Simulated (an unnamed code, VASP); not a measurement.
Two plane-wave programs on CuO

Contents of INCAR:

```
SYSTEM = CuO
PREC = Accurate ; ENCUT = 600
EDIFF = 1E-6 ; ISMEAR = -1
SIGMA = 0.05 ; LREAL = .False.
LASPH = .True. ; NELM = 100
ALGO = Fast ; ISIF = 3
LWAVE = .False. ; LCHARG = .False.
GGA = PE ; IBRION = 2
NSW = 60 ; EDIFFG = -0.01
```

File KPOINTS:

```
regular mesh
0
Gamma
  10 10 6
  0 0 0
```

The input POSCAR:

```
CuO
1.0
    0.0000000000     -2.1165600000     -2.1165600000
   -2.1165600000      0.0000000000     -2.1165600000
    2.1165600000      2.1165600000     -4.2331200000
Cu O
2 2
Direct
    0.5038875400      0.4769880100      0.4880064000
    0.0038875400      0.9769880100      0.9880064000
    0.7461124600      0.7730119900      0.7619936000
    0.2461124600      0.2730119900      0.2619936000
```

File input.yaml:

```yaml
crystal:
  lattice:
    - [0.0, -2.11656, -2.11656]
    - [-2.11656, 0.0, -2.11656]
    - [2.11656, 2.11656, -4.23312]
  atoms:
    - { symbol: Cu, position: [0.50388754, 0.47698801, 0.4880064] }
    - { symbol: Cu, position: [0.00388754, 0.97698801, 0.9880064] }
    - { symbol: O, position: [0.74611246, 0.77301199, 0.7619936] }
    - { symbol: O, position: [0.24611246, 0.27301199, 0.2619936] }
hamiltonian:
  xc: pbe
  pseudopotentials: { kind: paw }
kpoints:
  mp_grid: { grid: [10, 10, 6] }
scf:
  occupations: { method: fermi_dirac, width: 0.05 }
output:
  forces: true
  stress: true
  eigenvalues: true
relax:
  f_tol: 0.01
  max_steps: 40
  cell: { stress_tol: 0.05 }
```

Alike in both runs: task relaxation of cell and atoms; functional PBE; k mesh 10 × 10 × 6; occupations fermi-dirac, width 0.05 eV; no spin polarisation.

```csv
,VASP,unnamed code
version,VASP 6.6.1,unnamed code
potentials or method,"VASP PAW PBE potentials, release 64 (Cu, O)",unnamed-code PAW
plane-wave cutoff (eV),600,420
valence electrons in the cell,34,50
```

|  | VASP | unnamed code | unnamed code less VASP |
| --- | --- | --- | --- |
| gap on the k mesh at the Fermi level, each at its own relaxed structure (eV) | none | none | - |
| relaxed volume (Å³/atom) | 9.56 | 9.56 | -0.004 |
| relaxed length of the cell vector where the two differ most in proportion (Å) | 3.002 | 3.000 | -0.0026 |

A gap of «none» marks a metal or a gap that the smearing closes. VASP's potentials hold 34 valence electrons a cell and the unnamed code's 50, so a difference there can come from the potentials and not from the codes.

Noted on the unnamed code's run: the plane-wave basis is chosen anew once the cell has moved, so the energies of steps on either side of that aren't comparable.

How long it took:

- unnamed code: 137 s of wall time on 2 threads of an Arm Neoverse V1, started by `dft run input.yaml --threads 2 --pin off --max-ram 5632MiB --backend cpu --events-out ev --progress --plain --runs-dir out`.

Each time is that of a single run on a shared host, so it is rough. The unnamed code's time covers its whole relaxation, of 8 steps. The unnamed code was a development build. These times show the scale of the cost.
